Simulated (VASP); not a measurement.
Input of a VASP 6.6.1 run:

The input INCAR:

```
SYSTEM = HfC5
ALGO = Normal
EDIFF = 1E-6
ENCUT = 600
GGA = PE
GGA_COMPAT = .FALSE.
ISIF = 2
ISMEAR = 0
LASPH = .TRUE.
LCHARG = .TRUE.
LELF = .TRUE.
LREAL = .FALSE.
LVHAR = .TRUE.
LWAVE = .FALSE.
NBANDS = 24
NELM = 120
PREC = Accurate
SIGMA = 0.1
```

KPOINTS

```
k-points
0
G
  4 4 4
  0 0 0
```

File POSCAR:

```
HfC5
1.0
    4.8517926900      0.0000000000      0.0000000000
    0.0000000000      4.8517926900      0.0000000000
    0.0000000000      0.0000000000      3.8065335300
Hf C
1 5
Direct
    0.5000000000      0.5000000000      0.5000000000
    0.8386404700      0.8386404700      0.5000000000
    0.1613595300      0.1613595300      0.5000000000
    0.1613595300      0.8386404700      0.5000000000
    0.8386404700      0.1613595300      0.5000000000
    0.0000000000      0.0000000000      0.0000000000
```

Potentials or basis: VASP PAW PBE potentials, release 64 (Hf_pv, C).

Run with:

```sh
$ cat potpaw_PBE.64/Hf_pv/POTCAR potpaw_PBE.64/C/POTCAR > POTCAR
$ mpirun -np 1 vasp_std > vasp.out
```

Q: What does it give for the largest force?

A: 1.415 eV/Å.

Q: Predict the band gap on the k mesh.

A: Zero (bands 15 and 16 overlap by 0.90 eV).

Stress tensor (GPa, compression positive):
```
-12.19   0.00   0.00
  0.00 -12.19   0.00
  0.00   0.00 -10.70
```

Caveat: the k points lie up to 0.41 Å⁻¹ apart, too coarse for converged energies and pressures of a metal; spin-orbit coupling is left out, which moves the levels of the heavy elements; forces of over 1 eV/Å act on the atoms, so gaps and moduli don't describe the material at rest.

The PBE single point behind this (6 atoms in its input) needed 27 s of wall time on one MPI rank of Intel Xeon 8481C. The host was shared with other jobs, which can slow a run.
